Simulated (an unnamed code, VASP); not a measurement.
## Sb: VASP beside the unnamed code

INCAR

```
PREC = Accurate
ENCUT = 400
EDIFF = 1E-6
ISMEAR = 0
SIGMA = 0.04
LREAL = F
LASPH = T
NELM = 120
ALGO = Normal
ISIF = 2
LWAVE = F
LCHARG = T
LDIPOL = T
IDIPOL = 3
DIPOL = 0.5 0.5 0.636
LELF = T
LVHAR = T
LVACPOTAV = T
NBANDS = 24
GGA_COMPAT = F
NELMDL = -8
```

File KPOINTS:

```
regular mesh
0
Gamma
  6 6 1
```

The input POSCAR:

```
Sb
1.0
    7.0339468174      0.0000000000      0.0000000000
   -3.5169734087      6.0915766327      0.0000000000
    0.0000000000      0.0000000000     22.5300000000
Sb
6
Direct
    0.6666670000      0.6666670000      0.6002152316
    0.3350763058      0.9964207050      0.6001024836
    1.0054781416      0.3345539183      0.6000825446
    0.3364407877      0.3302599393      0.6719973793
    0.9995197152      0.6649539883      0.6718443675
    0.6712114281      1.0024248617      0.6719662987
```

Input for the unnamed code:

```yaml
crystal:
  lattice:
    - [7.0339468174, 0.0, 0.0]
    - [-3.5169734087, 6.0915766327, 0.0]
    - [0.0, 0.0, 22.53]
  atoms:
    - { symbol: Sb, position: [0.666667, 0.666667, 0.6002152316] }
    - { symbol: Sb, position: [0.3350763058, 0.996420705, 0.6001024836] }
    - { symbol: Sb, position: [1.0054781416, 0.3345539183, 0.6000825446] }
    - { symbol: Sb, position: [0.3364407877, 0.3302599393, 0.6719973793] }
    - { symbol: Sb, position: [0.9995197152, 0.6649539883, 0.6718443675] }
    - { symbol: Sb, position: [0.6712114281, 1.0024248617, 0.6719662987] }
basis:
  ecutwfc: 420
kpoints:
  mp_grid: { grid: [6, 6, 1] }
hamiltonian:
  xc: lda
  pseudopotentials: { kind: paw, paw: { folder: soft_1 } }
scf:
  occupations: { method: gaussian, width: 0.04 }
  n_extra_bands: 8
  max_iter: 160
output:
  forces: true
  eigenvalues: true
  write_density: true
  write_potential: true
  elf: true
  volumetric_format: npy
efield:
  axis: 3
  dipole_correction: true
```

Alike in both runs: task single point; functional LDA; k mesh 6 × 6 × 1; occupations gaussian, width 0.04 eV; no spin polarisation.

|  | VASP | unnamed code |
| --- | --- | --- |
| version | VASP 6.6.1 | unnamed code |
| potentials or method | VASP PAW LDA potentials, release 64 (Sb) | scalar-relativistic, plane waves, PAW |
| plane-wave cutoff (eV) | 400 | 420 |
| valence electrons in the cell | 30 | 90 |

```csv
,VASP,unnamed code,unnamed code less VASP
gap on the k mesh at the Fermi level (eV),1.22,1.21,-0.011
least direct gap on the mesh (eV),1.44,1.40,-0.033
rms of the force components (eV/Å),0.025,0.075,+0.0499
```

The unnamed code warns that its potentials were made for another functional, while VASP's fit it. LDA's correlation is that of Perdew and Zunger in VASP and of Perdew and Wang (1992) in the unnamed code. Atom by atom the forces differ by 0.083 eV/Å (rms over components). VASP's potentials hold 30 valence electrons a cell and the unnamed code's 90, so a difference there can come from the potentials and not from the codes. The unnamed code's warnings: xc potential rough in thin density.

Spin-orbit coupling is off throughout.

How long it took:

- unnamed code: 32 s of wall time on 4 threads of an Intel Xeon Platinum 8259CL (Skylake/Cascade Lake), started by `dft run input.yaml --threads 4 --pin off --max-ram 10240MiB --backend cpu --events-out ev --progress --plain --runs-dir out`.

Each run was timed once on a shared host, so it is rough. A time includes anything else that the run computed. The unnamed code was a development build.
